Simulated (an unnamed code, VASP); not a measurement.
**Two plane-wave programs on CdS**

```
CELL_PARAMETERS angstrom
0.00000 2.75324 2.75324
2.75324 0.00000 2.75324
2.75324 2.75324 0.00000
ATOMIC_POSITIONS crystal
Cd 0.00000 0.00000 0.00000
S 0.50000 0.50000 0.50000
```

Alike in both runs: task relaxation of cell and atoms; functional PBEsol; k mesh 12 × 12 × 12; occupations gaussian, width 0.01 eV; no spin polarisation.

```csv
,VASP,unnamed code
version,VASP 6.6.1,unnamed code
potentials or method,"VASP PAW PBE potentials, release 64 (Cd_sv_GW, S)","scalar-relativistic, plane waves, PAW"
plane-wave cutoff (eV),630,420
valence electrons in the cell,26,26
```

VASP gave:

- gap on the k mesh at the Fermi level, each at its own relaxed structure (eV): 0.12
- relaxed volume (Å³/atom): 19.65
- relaxed length of the cell vector where the two differ most in proportion (Å): 3.816

Task: Which values does the unnamed code return?

Result: gap on the k mesh at the Fermi level, each at its own relaxed structure (eV): 0.12; relaxed volume (Å³/atom): 19.65; relaxed length of the cell vector where the two differ most in proportion (Å): 3.817.

VASP's potentials were made for PBE, not for PBEsol, and the unnamed code warns of the same on its side.

How long it took:

|  | VASP | unnamed code |
| --- | --- | --- |
| wall time | not given | 11 s |
| run on | 1 core | 2 threads |
| processor | Intel Xeon Platinum 8375C (Ice Lake) | Intel Xeon Platinum 8488C (Sapphire Rapids) |
| launch command | `mpirun -np 1 vasp_std > vasp.out` | `dft run input.yaml --threads 2 --pin off --max-ram 5120MiB --backend cpu --events-out ev --progress --plain --runs-dir out` |

Each run was timed once on a host shared with other jobs, which can slow it. The unnamed code's time covers its whole relaxation, of 6 steps. The unnamed code was a development build.
